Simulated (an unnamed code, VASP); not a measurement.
## MgO2: VASP beside the unnamed code

Contents of INCAR:

```
PREC = Accurate
ENCUT = 520
EDIFF = 1E-7
ISMEAR = 0
SIGMA = 0.05
LREAL = F
LASPH = T
NELM = 80
ALGO = Normal
ISIF = 2
LWAVE = F
LCHARG = F
GGA = PS
NBANDS = 14
```

Contents of KPOINTS:

```
Automatic mesh
0
Gamma
  12 12 12
```

The input POSCAR:

```
MgO2
1.0
    1.6047610160      0.9265092046      3.5463885580
   -1.6047610160      0.9265092046      3.5463885580
    0.0000000000     -1.8530184092      3.5463885580
Mg O
1 2
Direct
    0.0000000000      0.0000000000      0.0000000000
    0.4287860000      0.4287860000      0.4287860000
    0.5712140000      0.5712140000      0.5712140000
```

Input for the unnamed code:

```yaml
crystal:
  lattice:
    - [1.604761016, 0.9265092046, 3.546388558]
    - [-1.604761016, 0.9265092046, 3.546388558]
    - [0.0, -1.8530184092, 3.546388558]
  atoms:
    - { symbol: Mg, position: [0.0, 0.0, 0.0] }
    - { symbol: O, position: [0.428786, 0.428786, 0.428786] }
    - { symbol: O, position: [0.571214, 0.571214, 0.571214] }
basis:
  ecutwfc: 420
kpoints:
  mp_grid: { grid: [12, 12, 12] }
hamiltonian:
  xc: pbesol
scf:
  occupations: { method: gaussian, width: 0.05 }
output:
  forces: true
  stress: true
  eigenvalues: true
```

Change from the starting cell: strain +0.000 along x and y, +0.015 along z, atoms carried along.

Alike in both runs: task single point; functional PBEsol; k mesh 12 × 12 × 12; occupations gaussian, width 0.05 eV; no spin polarisation.

|  | VASP | unnamed code |
| --- | --- | --- |
| version | VASP 6.6.1 | unnamed code |
| potentials or method | VASP PAW PBE potentials, release 64 (Mg, O) | scalar-relativistic, plane waves, PAW |
| plane-wave cutoff (eV) | 520 | 420 |
| valence electrons in the cell | 14 | 22 |

VASP gave:

| Item | Value |
| --- | --- |
| gap on the k mesh at the Fermi level (eV) | 1.91 |
| least direct gap on the mesh (eV) | 1.91 |
| pressure (GPa) | -7.5 |
| traceless stress, the component that is largest in VASP (GPa) | -5.69 |
| rms of the force components (eV/Å) | 0.231 |

Estimate the unnamed code's values.

gap on the k mesh at the Fermi level (eV): 1.93; least direct gap on the mesh (eV): 1.93; pressure (GPa): -7.3; traceless stress, the component that is largest in VASP (GPa): -6.59; rms of the force components (eV/Å): 0.305.

VASP's potentials were made for PBE, not for PBEsol. Atom by atom the forces differ by 0.075 eV/Å (rms over components). VASP's potentials hold 14 valence electrons a cell and the unnamed code's 22, so a difference there can come from the potentials and not from the codes.

Cost of the runs:

- unnamed code: 3.5 s of wall time on 1 thread of an Arm Neoverse V2, started by `dft run input.yaml --threads 1 --pin off --max-ram 2560MiB --backend cpu --events-out ev --progress --plain --runs-dir out`.

Each time is that of a single run on a host shared with other jobs, which can slow it. A time includes anything else that the run computed. The unnamed code was a development build. These times show the scale of the cost.
